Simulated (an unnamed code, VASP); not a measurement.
# One calculation of PbO2, two programs

The input INCAR:

```
SYSTEM = PbO2
  ALGO = Normal
  EDIFF = 1E-7
  ENCUT = 520
  GGA = PE
  ISIF = 2
  ISMEAR = 0
  LASPH = .True.
  LCHARG = .True.
  LELF = .True.
  LREAL = .False.
  LVHAR = .True.
  LWAVE = .False.
  NBANDS = 35
  NELM = 80
  PREC = Accurate
  SIGMA = 0.1
```

File KPOINTS:

```
k-points
0
Gamma
  6 6 4
  0 0 0
```

Contents of POSCAR:

```
PbO2
1.0
    3.3836901316      0.0000000000      0.0000000000
    0.0000000000      3.3836901316      0.0000000000
    0.0000000000      0.0000000000      4.9417667630
Pb O
2 4
Direct
    0.5000000000      0.5000000000      0.5000000000
    0.0000000000      0.0000000000      0.0000000000
    0.0000000000      0.5000000000      0.6932521125
    0.5000000000      0.0000000000      0.8067478875
    0.5000000000      0.0000000000      0.3067478875
    0.0000000000      0.5000000000      0.1932521125
```

Input for the unnamed code:

```yaml
crystal:
  lattice:
    - [3.3836901316, 0.0, 0.0]
    - [0.0, 3.3836901316, 0.0]
    - [0.0, 0.0, 4.941766763]
  atoms:
    - { symbol: Pb, position: [0.5, 0.5, 0.5] }
    - { symbol: Pb, position: [0.0, 0.0, 0.0] }
    - { symbol: O, position: [0.0, 0.5, 0.6932521125] }
    - { symbol: O, position: [0.5, 0.0, 0.8067478875] }
    - { symbol: O, position: [0.5, 0.0, 0.3067478875] }
    - { symbol: O, position: [0.0, 0.5, 0.1932521125] }
basis:
  ecutwfc: 420
kpoints:
  mp_grid: { grid: [6, 6, 4] }
hamiltonian:
  xc: pbe
scf:
  occupations: { method: gaussian, width: 0.1 }
output:
  forces: true
  stress: true
  eigenvalues: true
```

Alike in both runs: task single point; functional PBE; k mesh 6 × 6 × 4; occupations gaussian, width 0.1 eV; no spin polarisation.

|  | VASP | unnamed code |
| --- | --- | --- |
| version | VASP 6.6.1 | unnamed code |
| potentials or method | VASP PAW PBE potentials, release 64 (Pb_d, O) | scalar-relativistic, plane waves, PAW |
| plane-wave cutoff (eV) | 520 | 420 |
| valence electrons in the cell | 52 | 52 |

```tsv
	VASP	unnamed code	unnamed code less VASP
gap on the k mesh at the Fermi level (eV)	1.33	1.35	+0.020
least direct gap on the mesh (eV)	2.06	2.08	+0.021
rms of the force components (eV/Å)	0.881	0.883	+0.0019
```

Atom by atom the forces differ by 0.002 eV/Å (rms over components).

Neither program's run includes spin-orbit coupling.

How long it took:

- unnamed code: 3.4 s of wall time on 1 thread of an Intel Xeon Platinum 8259CL (Skylake/Cascade Lake), started by `dft run input.yaml --threads 1 --pin off --max-ram 2560MiB --backend cpu --events-out ev --progress --plain --runs-dir out`.

Each run was timed once on a shared host, so it is rough. A time includes anything else that the run computed. The unnamed code was a development build.
